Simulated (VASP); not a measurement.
Here is a VASP 6.6.1 calculation.

File POSCAR:

```
BN
1.0
   -0.0362600200      1.8130010000      1.8130010000
    1.7767409800      0.0000000000      1.7767409800
    1.8130010000      1.8130010000     -0.0362600200
B N
1 1
Direct
    0.0000000000      0.0000000000      0.0000000000
    0.7500000000      0.7500000000      0.7500000000
```

The input INCAR.step1:

```
SYSTEM = BN
  ALGO = Normal
  EDIFF = 1E-5
  ENCUT = 1460
  GGA = PE
  GGA_COMPAT = .FALSE.
  ISMEAR = 0
  LASPH = .TRUE.
  LCHARG = .FALSE.
  LREAL = .FALSE.
  LWAVE = .TRUE.
  NBANDS = 11
  NELM = 120
  PREC = Accurate
  SIGMA = 0.05
```

File INCAR.step2:

```
SYSTEM = BN
  ALGO = Normal
  EDIFF = 1E-6
  ENCUT = 1460
  GGA_COMPAT = .FALSE.
  ISIF = 2
  ISMEAR = 0
  ISTART = 1
  LASPH = .TRUE.
  LCHARG = .FALSE.
  LMIXTAU = .TRUE.
  LREAL = .FALSE.
  LWAVE = .FALSE.
  METAGGA = R2SCAN
  NBANDS = 11
  NELM = 120
  PREC = Accurate
  SIGMA = 0.05
```

KPOINTS

```
k-points
0
G
  12 12 12
  0 0 0
```

Potentials or basis: VASP PAW PBE potentials, release 64 (B_h, N_h).

Command:

```bash
$ cat potpaw_PBE.64/B_h/POTCAR potpaw_PBE.64/N_h/POTCAR > POTCAR
$ cp INCAR.step1 INCAR
$ mpirun -np 1 vasp_std > vasp.out
$ cp INCAR.step2 INCAR
$ mpirun -np 1 vasp_std > vasp.out
```

Question: Predict the pressure.

Answer: -4.9 GPa.

Question: What does it give for the largest force?

Answer: 0.008 eV/Å.

Question: What does it give for the band gap on the k mesh?

Answer: 4.80 eV (least direct gap 8.89 eV).

Stress tensor (GPa, compression positive):
```
-4.58  0.00 18.12
 0.00 -5.42  0.00
18.12  0.00 -4.58
```

Caveat: the cell differs from its parent crystal (strain -0.0400 x Voigt [0, 0, 0, 0, 1, 0]); the cell stands under tension; the PAW data sets were made with another functional, which shifts forces and pressure a little. A k mesh can miss the band edges.

The r2SCAN single point behind this (2 atoms in its input) took 8 min of wall time on one MPI rank of AMD EPYC 7R13 (Zen 3). The host was shared with other jobs.
